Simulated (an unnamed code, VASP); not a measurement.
**Two plane-wave programs on Si3IrRu**

File INCAR:

```
PREC = Accurate
ENCUT = 500
EDIFF = 1E-7
ISMEAR = 0
SIGMA = 0.2
LREAL = False
LASPH = True
NELM = 120
ALGO = Normal
ISIF = 3
LWAVE = False
LCHARG = False
GGA = PE
IBRION = 2
NSW = 36
EDIFFG = -0.08
GGA_COMPAT = False
NELMIN = 4
```

Contents of KPOINTS:

```
Automatic mesh
0
Gamma
  4 4 3
```

File POSCAR:

```
Si3IrRu
1.0
    4.0384251800      0.0000000000      0.0000000000
    0.0000000000      4.0384251800      0.0000000000
    0.0000000000      0.0000000000      4.9004089400
Si Ru Ir
3 1 1
Direct
    0.0000000000      0.5000000000      0.5000000000
    0.5000000000      0.0000000000      0.5000000000
    0.5000000000      0.5000000000      0.5000000000
    0.5000000000      0.5000000000      0.0000000000
    0.0000000000      0.0000000000      0.5000000000
```

Input for the unnamed code:

```yaml
crystal:
  lattice:
    - [4.03842518, 0.0, 0.0]
    - [0.0, 4.03842518, 0.0]
    - [0.0, 0.0, 4.90040894]
  atoms:
    - { symbol: Si, position: [0.0, 0.5, 0.5] }
    - { symbol: Si, position: [0.5, 0.0, 0.5] }
    - { symbol: Si, position: [0.5, 0.5, 0.5] }
    - { symbol: Ru, position: [0.5, 0.5, 0.0] }
    - { symbol: Ir, position: [0.0, 0.0, 0.5] }
basis:
  ecutwfc: 420
kpoints:
  mp_grid: { grid: [4, 4, 3] }
hamiltonian:
  xc: pbe
scf:
  occupations: { method: gaussian, width: 0.2 }
  lower_state_search: "off"
output:
  forces: true
  stress: true
  eigenvalues: true
relax:
  adjacent_minimum: "off"
  f_tol: 0.08
  max_steps: 16
  cell: { stress_tol: 0.8 }
```

Alike in both runs: task relaxation of cell and atoms; functional PBE; k mesh 4 × 4 × 3; occupations gaussian, width 0.2 eV; no spin polarisation.

```csv
,VASP,unnamed code
version,VASP 6.6.1,unnamed code
potentials or method,"VASP PAW PBE potentials, release 64 (Si, Ru_pv, Ir), cutoff 500 eV","scalar-relativistic, plane waves, PAW"
valence electrons in the cell,35,45
```

|  | VASP | unnamed code | unnamed code less VASP |
| --- | --- | --- | --- |
| gap on the k mesh at the Fermi level, each at its own relaxed structure (eV) | none | none | - |
| relaxed volume (Å³/atom) | 20.61 | 20.47 | -0.140 |
| relaxed length of the cell vector where the two differ most in proportion (Å) | 4.796 | 4.783 | -0.0132 |

A gap of «none» marks a metal or a gap that the smearing closes. VASP's potentials hold 35 valence electrons a cell and the unnamed code's 45, so a difference there can come from the potentials and not from the codes.

The k mesh is coarse, so the values compare programs but aren't converged. Neither program's run includes spin-orbit coupling. Noted on VASP's run: the volume moved by over 15 %.

How long it took:

- unnamed code: 16 s of wall time on 1 thread of an AMD EPYC 7R43 (Zen 3), started by `dft run input.yaml --threads 1 --pin off --max-ram 2560MiB --backend cpu --events-out ev --progress --plain --runs-dir out`.

Each run was timed once on a host shared with other jobs, which can slow it. The unnamed code's time covers its whole relaxation, of 9 steps. The unnamed code was a development build.
